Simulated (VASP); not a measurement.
# AgI (I-4m2) in VASP: single point with PBE0

Aim: the single point of AgI with PBE0.

Program: VASP 6.6.1. These are calculated values, not measurements. Logs are shortened: lines on timing, memory, paths and dates and some standing lists are left out, and cuts for length are marked.

**1. The cell of the first run**

The typed cell holds 2 atoms: a = 4.651 Å, b = 4.651 Å, c = 4.651 Å, α = 120.04°, β = 120.04°, γ = 89.94°.

**2. Single point, PBE0**

POSCAR

```
AgI
1.0
   -2.3243249430      2.3243249430      3.2907521190
    2.3243249430     -2.3243249430      3.2907521190
    2.3243249430      2.3243249430     -3.2907521190
Ag I
1 1
Direct
    0.2500000000      0.7500000000      0.5000000000
    0.0000000000      0.0000000000      0.0000000000
```

INCAR.step1

```
  PREC = Accurate
  ENCUT = 400
  EDIFF = 1E-5
  ISMEAR = 0
  SIGMA = 0.01
  LREAL = False
  LASPH = True
  NELM = 120
  ALGO = Normal
  ISIF = 2
  LWAVE = True
  LCHARG = False
  NBANDS = 16
  GGA = PE
  GGA_COMPAT = False
  KPAR = 4
```

INCAR.step2

```
  PREC = Accurate
  ENCUT = 400
  EDIFF = 1E-6
  ISMEAR = 0
  SIGMA = 0.01
  LREAL = False
  LASPH = True
  NELM = 120
  ALGO = Normal
  ISIF = 2
  LWAVE = False
  LCHARG = False
  GGA = PE
  LHFCALC = True
  AEXX = 0.25
  PRECFOCK = Normal
  NBANDS = 16
  ISTART = 1
  GGA_COMPAT = False
  KPAR = 4
```

KPOINTS

```
Automatic mesh
0
Gamma
  6 6 6
```

Potentials or basis: VASP PAW PBE potentials, release 64 (Ag, I).

Run with:

```sh
cat potpaw_PBE.64/Ag/POTCAR potpaw_PBE.64/I/POTCAR > POTCAR
cp INCAR.step1 INCAR
mpirun -np 4 vasp_std > vasp.out
cp INCAR.step2 INCAR
mpirun -np 4 vasp_std > vasp.out
```

OUTCAR:

```text
PREC = Accurate
   ENCUT = 400
   EDIFF = 1E-6
   ISMEAR = 0
   LREAL = False
   LASPH = True
   NELM = 120
   ISIF = 2
   GGA = PE
   LHFCALC = True
   AEXX = 0.25
   PRECFOCK = Normal
   ISTART = 1

 ion  position               nearest neighbor table
   1  0.250  0.750  0.500-   2 2.85   2 2.85   2 2.85   2 2.85
   2  0.000  0.000  0.000-   1 2.85   1 2.85   1 2.85   1 2.85

  LATTYP: Found a body centered tetragonal cell.
 ALAT       =     4.6486498860
 C/A-ratio  =     1.4157883255

  Lattice vectors:

 A1 = (  -2.3243249430,   2.3243249430,   3.2907521190)
 A2 = (   2.3243249430,  -2.3243249430,   3.2907521190)
 A3 = (   2.3243249430,   2.3243249430,  -3.2907521190)

Analysis of symmetry for initial positions (statically):
=====================================================================
 Subroutine PRICEL returns:
 Original cell was already a primitive cell.

 Routine SETGRP: Setting up the symmetry group for a
 body centered tetragonal supercell.

 Subroutine GETGRP returns: Found  8 space group operations
 (whereof  8 operations were pure point group operations)
 out of a pool of 16 trial point group operations.

The static configuration has the point symmetry D_2d.

Analysis of symmetry for dynamics (positions and initial velocities):
=====================================================================
 Subroutine PRICEL returns:
 Original cell was already a primitive cell.

 Routine SETGRP: Setting up the symmetry group for a
 body centered tetragonal supercell.

 Subroutine GETGRP returns: Found  8 space group operations
 (whereof  8 operations were pure point group operations)
 out of a pool of 16 trial point group operations.

The dynamic configuration has the point symmetry D_2d.

 Subroutine INISYM returns: Found  8 space group operations
 (whereof  8 operations are pure point group operations),
 and found     1 'primitive' translations

----------------------------------------------------------------------------------------

                                     Primitive cell

  volume of cell :      71.1130

  direct lattice vectors                    reciprocal lattice vectors
    -2.324324943  2.324324943  3.290752119     0.000000000  0.215116222  0.151940949
     2.324324943 -2.324324943  3.290752119     0.215116222  0.000000000  0.151940949
     2.324324943  2.324324943 -3.290752119     0.215116222  0.215116222  0.000000000

  length of vectors
     4.651238802  4.651238802  4.651238802     0.263364844  0.263364844  0.304220278

  position of ions in fractional coordinates (direct lattice)
     0.250000000  0.750000000  0.500000000
     0.000000000  0.000000000  0.000000000

  ion indices of the primitive-cell ions
   primitive index   ion index
                 1           1
                 2           2

----------------------------------------------------------------------------------------

 KPOINTS: Automatic mesh

Automatic generation of k-mesh.
 Grid dimensions read from file:
 generate k-points for:    6    6    6

 Generating k-lattice:

  Cartesian coordinates                     Fractional coordinates (reciprocal lattice)
     0.000000000  0.035852704  0.025323492     0.166666667  0.000000000  0.000000000
     0.035852704  0.000000000  0.025323492     0.000000000  0.166666667  0.000000000
     0.035852704  0.035852704  0.000000000     0.000000000  0.000000000  0.166666667

  Length of vectors
     0.043894141  0.043894141  0.050703380

  Shift w.r.t. Gamma in fractional coordinates (k-lattice)
     0.000000000  0.000000000  0.000000000

 Subroutine IBZKPT returns following result:
 ===========================================

 Found     30 irreducible k-points:

 Following reciprocal coordinates:
            Coordinates               Weight
  0.000000  0.000000  0.000000      1.000000
  0.166667 -0.000000  0.000000      8.000000
  0.333333 -0.000000  0.000000      8.000000
  0.500000 -0.000000  0.000000      4.000000
  0.166667  0.166667  0.000000      8.000000
  0.333333  0.166667  0.000000     16.000000
[... 16 lines left out ...]
 -0.333333 -0.333333  0.166667      8.000000
 -0.166667 -0.333333  0.166667      8.000000
 [... further k-points ...]
   k-points           NKPTS =     30   k-points in BZ     NKDIM =    216   number of bands    NBANDS=     16
   number of dos      NEDOS =    301   number of ions     NIONS =      2
   total plane-waves  NPLWV =  27000
   dimension x,y,z NGX =    30 NGY =   30 NGZ =   30
   dimension x,y,z NGXF=    60 NGYF=   60 NGZF=   60
   ions per type =               1   1
   NGX,Y,Z   is equivalent  to a cutoff of  10.72, 10.72, 10.72 a.u.
   NGXF,Y,Z  is equivalent  to a cutoff of  21.45, 21.45, 21.45 a.u.
 SYSTEM =  unknown system
   PREC   = accura    normal or accurate (medium, high low for compatibility)
   ISTART =      1    job   : 0-new  1-cont  2-samecut
   ICHARG =      0    charge: 1-file 2-atom 10-const
   ISPIN  =      1    spin polarized calculation?
   LNONCOLLINEAR =      F non collinear calculations
   LSORBIT =      F    spin-orbit coupling
   LASPH  =      T    aspherical Exc in radial PAW
   ENCUT  =  400.0 eV  29.40 Ry    5.42 a.u.   7.58  7.58  7.58*2*pi/ulx,y,z
   NELM   =    120;   NELMIN=  2; NELMDL=  0     # of ELM steps
   EDIFF  = 0.1E-05   stopping-criterion for ELM
   LREAL  =      F    real-space projection
   EDIFFG = 0.1E-04   stopping-criterion for IOM
   NSW    =      0    number of steps for IOM
   IBRION =     -1    ionic relax: 0-MD 1-quasi-New 2-CG
   NFREE  =      0    steps in history (QN), initial steepest desc. (CG)
   ISIF   =      2    stress and relaxation
   ISYM   =      3    0-nonsym 1-usesym 2-fastsym
   POTIM  = 0.5000    time-step for ionic-motion
   TEBEG  =    0.0;   TEEND  =   0.0 temperature during run
   PSTRESS=    0.0 pullay stress
   NELECT =      18.0000    total number of electrons
   NUPDOWN=      -1.0000    fix difference up-down
   EMIN   =  10.00;   EMAX   =-10.00  energy-range for DOS
   EFERMI =   0.00;   METHOD = LEGACY
   ISMEAR =     0;   SIGMA  =   0.01  broadening in eV -4-tet -1-fermi 0-gaus
   EFERMI_NEDOS =   21; number of points for ismear=-14 and -15
   IALGO  =     38    algorithm
   IMIX   =      1    mixing-type and parameters
     AMIX     =   0.40;   BMIX     =  1.00
     AMIX_MAG =   1.60;   BMIX_MAG =  1.00
  volume/ion in A,a.u.               =      35.56       239.95
  Fermi-wavevector in a.u.,A,eV,Ry     =   1.035578  1.956958 14.591178  1.072421
  Thomas-Fermi vector in A             =   2.169928
   LORBIT       =      0    0 simple, 1 ext, 2 COOP (PROOUT), +10 PAW based schemes
   GGA     = PE    functional components
   LHFCALC =     T    Hartree Fock is set to
   PRECFOCK=normal    Normal, Fast or Accurate (Low or Medium for compatibility)
   ENCUT4O =  -1.0   cutoff for four orbital integrals eV
   NKREDX  =     1    reduce k-point grid by
   NKREDY  =     1    reduce k-point grid by
   NKREDZ  =     1    reduce k-point grid by
   AEXX    =    0.2500 exact exchange contribution
   HFSCREEN=    0.0000 screening length (either q_TF or 0.3 A-1)
   HFSCREENC=   0.0000 screening length for correlation (either q_TF or 0.3 A-1)
   ENCUTFOCK=  -1.0 apply spherical cutoff to Coloumb kernel
   IVDW    =     0    specifies the selected vdW correction
   LEPSILON=     F    determine dielectric tensor
   LRPA    =     F    only Hartree local field effects (RPA)
 non-spin polarized calculation
 Gauss-broadening in eV      SIGMA  =   0.01
  energy-cutoff  :      400.00
  volume of cell :       71.11
 maximum number of plane-waves:      1308
  NGX = 24; NGY = 24; NGZ = 24

 number of electron      17.9999993 magnetization

 Free energy of the ion-electron system (eV)
  ---------------------------------------------------
  ext. energy  EPLUGINS =         0.00000000
  ---------------------------------------------------
  free energy    TOTEN  =        -6.27170943 eV

  energy without entropy =       -6.27170943  energy(sigma->0) =       -6.27170943

 E-fermi :   1.7019     XC(G=0):  -6.5103

 val. band max:        1.6103127009   @ k =   0.0000   0.0000   0.0000
 cond. band min:       4.7558028652   @ k =   0.0000   0.0000   0.0000
 fundamental gap:      3.1454901644
 Fermi energy:         1.7018743086

 k-point     1 :       0.0000    0.0000    0.0000
  band No.  band energies     occupation
      1     -11.9342      2.00000
      2      -3.0319      2.00000
      3      -3.0315      2.00000
      4      -3.0315      2.00000
      5      -2.0180      2.00000
      6      -2.0171      2.00000
[... 8 lines left out ...]
     15      13.6056      0.00000
     16      13.6191      0.00000

 k-point     2 :       0.1667   -0.0000    0.0000
  band No.  band energies     occupation
      1     -11.8633      2.00000
      2      -3.0086      2.00000
      3      -2.9847      2.00000
      4      -2.9842      2.00000
      5      -2.0226      2.00000
      6      -2.0220      2.00000
[... 8 lines left out ...]
     15      12.8292      0.00000
     16      13.2590      0.00000

 k-point     3 :       0.3333   -0.0000    0.0000
  band No.  band energies     occupation
      1     -11.7156      2.00000
      2      -2.8950      2.00000
      3      -2.8940      2.00000
      4      -2.8236      2.00000
      5      -2.0124      2.00000
      6      -2.0122      2.00000
[... 8 lines left out ...]
     15      13.1950      0.00000
     16      13.1954      0.00000

 k-point     4 :       0.5000   -0.0000    0.0000
  band No.  band energies     occupation
      1     -11.6386      2.00000
      2      -2.8546      2.00000
      3      -2.8533      2.00000
      4      -2.4323      2.00000
      5      -1.9941      2.00000
      6      -1.9939      2.00000
[... 8 lines left out ...]
     15      14.5061      0.00000
     16      14.5123      0.00000

 k-point     5 :       0.1667    0.1667    0.0000
  band No.  band energies     occupation
      1     -11.7664      2.00000
      2      -2.9473      2.00000
      3      -2.9289      2.00000
      4      -2.8940      2.00000
      5      -2.0464      2.00000
      6      -1.9978      2.00000
[... 8 lines left out ...]
     15      13.3856      0.00000
     16      14.5894      0.00000

 k-point     6 :       0.3333    0.1667    0.0000
  band No.  band energies     occupation
      1     -11.6408      2.00000
      2      -2.8501      2.00000
      3      -2.8286      2.00000
      4      -2.6194      2.00000
      5      -2.0308      2.00000
      6      -1.9903      2.00000
[... 8 lines left out ...]
     15      13.7747      0.00000
     16      14.6609      0.00000
[... 267 lines left out ...]
 k-point    21 :      -0.3333    0.5000    0.1667
  band No.  band energies     occupation
      1     -11.5659      2.00000
      2      -2.8582      2.00000
      3      -2.6877      2.00000
      4      -2.3108      2.00000
      5      -2.0775      2.00000
      6      -1.8692      2.00000
[... 8 lines left out ...]
     15      14.4894      0.00000
     16      15.2487      0.00000

 k-point    22 :      -0.1667    0.5000    0.1667
  band No.  band energies     occupation
      1     -11.6153      2.00000
      2      -2.8767      2.00000
      3      -2.7804      2.00000
      4      -2.4780      2.00000
      5      -1.9884      2.00000
      6      -1.9713      2.00000
[... 8 lines left out ...]
     15      14.3772      0.00000
     16      14.5734      0.00000

 k-point    23 :      -0.3333   -0.3333    0.1667
  band No.  band energies     occupation
      1     -11.6172      2.00000
      2      -2.9203      2.00000
      3      -2.7431      2.00000
      4      -2.6075      2.00000
      5      -2.0162      2.00000
      6      -1.9821      2.00000
[... 8 lines left out ...]
     15      14.7293      0.00000
     16      15.2877      0.00000

 k-point    24 :      -0.1667   -0.3333    0.1667
  band No.  band energies     occupation
      1     -11.7175      2.00000
      2      -3.0024      2.00000
      3      -2.8322      2.00000
      4      -2.8108      2.00000
      5      -2.0519      2.00000
      6      -1.9848      2.00000
[... 8 lines left out ...]
     15      13.9225      0.00000
     16      14.4004      0.00000

 [... further k-points ...]

------------------------ aborting loop because EDIFF is reached ----------------------------------------

  FORCE on cell =-STRESS in cart. coord.  units (eV):
  Direction    XX          YY          ZZ          XY          YZ          ZX
  --------------------------------------------------------------------------------------
  -------------------------------------------------------------------------------------
  Total        0.0987164      0.0987164      0.0957051      0.0000000     -0.0000000      0.0000000
  in kB        2.2240843      2.2240843      2.1562386      0.0000000     -0.0000000      0.0000000
  external PRESSURE =       2.2014691 kB  Pullay stress =       0.0000000 kB

 VOLUME and BASIS-vectors are now :
 -----------------------------------------------------------------------------
  energy-cutoff  :      400.00
  volume of cell :       71.11
      direct lattice vectors                 reciprocal lattice vectors
    -2.324324943  2.324324943  3.290752119     0.000000000  0.215116222  0.151940949
     2.324324943 -2.324324943  3.290752119     0.215116222  0.000000000  0.151940949
     2.324324943  2.324324943 -3.290752119     0.215116222  0.215116222  0.000000000

 POSITION                                       TOTAL-FORCE (eV/Angst)
 -----------------------------------------------------------------------------------
      2.32432      0.00000      1.64538         0.000000     -0.000000      0.000000
      0.00000      0.00000      0.00000        -0.000000      0.000000     -0.000000
 -----------------------------------------------------------------------------------
    total drift:                                0.000001     -0.000000     -0.000000

  FREE ENERGIE OF THE ION-ELECTRON SYSTEM (eV)
  ---------------------------------------------------
  free  energy   TOTEN  =        -6.2717094301 eV

  energy  without entropy=       -6.2717094301  energy(sigma->0) =       -6.27170943
```

Run time: 21 min. Hardware: 4 MPI ranks of Intel Xeon Platinum 8375C at 2.90GHz (Ice Lake), shared host; peak memory 0.2 GiB.

What came out:

```yaml
Free_energy: -6.2717 eV
Pressure: 0.2 GPa
Band_gap_on_the_k_mesh: 3.15 eV
```

Caveat: the PAW data sets were made with another functional, which shifts forces and pressure a little; spin-orbit coupling is left out, which moves the levels of the heavy elements.
